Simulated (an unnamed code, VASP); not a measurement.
**Al in VASP and in the unnamed code**

Contents of INCAR:

```
SYSTEM = Al
  ALGO = Fast
  EDIFF = 1E-7
  EDIFFG = -0.01
  ENCUT = 600
  GGA = PE
  IBRION = 2
  ISIF = 3
  ISMEAR = 0
  LASPH = .TRUE.
  LCHARG = .FALSE.
  LREAL = .FALSE.
  LWAVE = .FALSE.
  NELM = 100
  NSW = 100
  PREC = Accurate
  SIGMA = 0.1
```

Contents of KPOINTS:

```
k-points
0
G
  12 12 16
  0 0 0
```

The input POSCAR:

```
Al
1.0
    4.5917187062      0.0000000000      0.0000000000
   -2.2958593531      3.9765450466      0.0000000000
    0.0000000000      0.0000000000      2.8143170106
Al
3
Direct
    0.3333333333      0.6666666667      0.5000000000
    0.0000000000      0.0000000000      0.0000000000
    0.6666666667      0.3333333333      0.5000000000
```

Input for the unnamed code:

```yaml
crystal:
  lattice:
    - [4.5917187062, 0.0, 0.0]
    - [-2.2958593531, 3.9765450466, 0.0]
    - [0.0, 0.0, 2.8143170106]
  atoms:
    - { symbol: Al, position: [0.3333333333, 0.6666666667, 0.5] }
    - { symbol: Al, position: [0.0, 0.0, 0.0] }
    - { symbol: Al, position: [0.6666666667, 0.3333333333, 0.5] }
basis:
  ecutwfc: 420
kpoints:
  mp_grid: { grid: [12, 12, 16] }
hamiltonian:
  xc: pbe
scf:
  occupations: { method: gaussian, width: 0.1 }
output:
  forces: true
  stress: true
  eigenvalues: true
relax:
  adjacent_minimum: "off"
  f_tol: 0.01
  max_steps: 80
  cell: { stress_tol: 0.05 }
```

Alike in both runs: task relaxation of cell and atoms; functional PBE; k mesh 12 × 12 × 16; occupations gaussian, width 0.1 eV; no spin polarisation.

|  | VASP | unnamed code |
| --- | --- | --- |
| version | VASP 6.6.1 | unnamed code |
| potentials or method | VASP PAW PBE potentials, release 64 (Al) | scalar-relativistic, plane waves, PAW |
| plane-wave cutoff (eV) | 600 | 420 |
| valence electrons in the cell | 9 | 9 |

```csv
,VASP,unnamed code,unnamed code less VASP
"gap on the k mesh at the Fermi level, each at its own relaxed structure (eV)",none,none,-
relaxed volume (Å³/atom),17.15,17.15,+0.002
relaxed length of the cell vector where the two differ most in proportion (Å),2.789,2.790,+0.0008
```

A gap of «none» marks a metal or a gap that the smearing closes.
